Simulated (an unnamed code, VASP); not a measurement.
Two plane-wave programs on TiSe

File INCAR:

```
ALGO = Normal
EDIFF = 1E-7
ENCUT = 520
GGA = PS
ISIF = 2
ISMEAR = 0
ISPIN = 2
LASPH = True
LCHARG = False
LMAXMIX = 4
LORBIT = 11
LREAL = False
LWAVE = False
MAGMOM = 0.05 0.05 0 0
NBANDS = 30
NELM = 150
PREC = Accurate
SIGMA = 0.05
```

KPOINTS

```
k-points
0
Gamma
  10 10 6
```

POSCAR

```
TiSe
1.0
    3.3568700233      0.0000000000      0.0000000000
   -1.6784350116      2.9071347174      0.0000000000
    0.0000000000      0.0000000000      6.7562109192
Ti Se
2 2
Direct
    0.0000000000      0.0000000000      0.0000000000
    0.0000000000      0.0000000000      0.5000000000
    0.3333333333      0.6666666667      0.2500000000
    0.6666666667      0.3333333333      0.7500000000
```

Input for the unnamed code:

```yaml
crystal:
  lattice:
    - [3.3568700233, 0.0, 0.0]
    - [-1.6784350116, 2.9071347174, 0.0]
    - [0.0, 0.0, 6.7562109192]
  atoms:
    - { symbol: Ti, position: [0.0, 0.0, 0.0], spin: 0.05 }
    - { symbol: Ti, position: [0.0, 0.0, 0.5], spin: 0.05 }
    - { symbol: Se, position: [0.3333333333, 0.6666666667, 0.25] }
    - { symbol: Se, position: [0.6666666667, 0.3333333333, 0.75] }
basis:
  ecutwfc: 420
  ecutrho_ratio: 4
kpoints:
  mp_grid: { grid: [10, 10, 6] }
  band_path:
    path:
      - [[0.0, 0.0, 0.0], [0.5, 0.0, 0.0], [0.33333333, 0.33333333, 0.0], [0.0, 0.0, 0.0], [0.0, 0.0, 0.5], [0.5, 0.0, 0.5], [0.33333333, 0.33333333, 0.5], [0.0, 0.0, 0.5]]
      - [[0.5, 0.0, 0.5], [0.5, 0.0, 0.0]]
      - [[0.33333333, 0.33333333, 0.5], [0.33333333, 0.33333333, 0.0]]
    npoints: 14
hamiltonian:
  xc: pbesol
scf:
  occupations: { method: gaussian, width: 0.05 }
  lower_state_search: "off"
  n_extra_bands: 17
output:
  forces: true
  stress: true
  eigenvalues: true
  populations: true
  dos: { projected: true, de: 0.02, nscf_kmesh: { grid: [15, 15, 9] } }
  bader: false
magnetization:
  spin_polarized: true
checkpoint:
  read: start.run
  write: ck
  compress: false
  write_wavefunctions: false
  write_every: 100000
```

Alike in both runs: task single point; functional PBEsol; k mesh 10 × 10 × 6; occupations gaussian, width 0.05 eV; collinear spin.

```csv
,VASP,unnamed code
version,VASP 6.6.1,unnamed code
potentials or method,"VASP PAW PBE potentials, release 64 (Ti_sv, Se)","scalar-relativistic, plane waves, PAW"
plane-wave cutoff (eV),520,420
valence electrons in the cell,36,56
```

The unnamed code gave:

```
gap on the k mesh at the Fermi level (eV) : none
pressure (GPa)                            : 0.0
net moment per atom (μB)                  : 0.00
```

Problem. Which values does VASP return?

Solution. gap on the k mesh at the Fermi level (eV): none; pressure (GPa): 0.3; net moment per atom (μB): 0.00.

VASP's potentials were made for PBE, not for PBEsol. A gap of «none» marks a metal or a gap that the smearing closes. With one functional, cell and mesh, what is left measures potentials, basis and numerics. VASP's potentials hold 36 valence electrons a cell and the unnamed code's 56, so a difference there can come from the potentials and not from the codes. The unnamed code's warnings: seeded moment not kept, stability check not made.
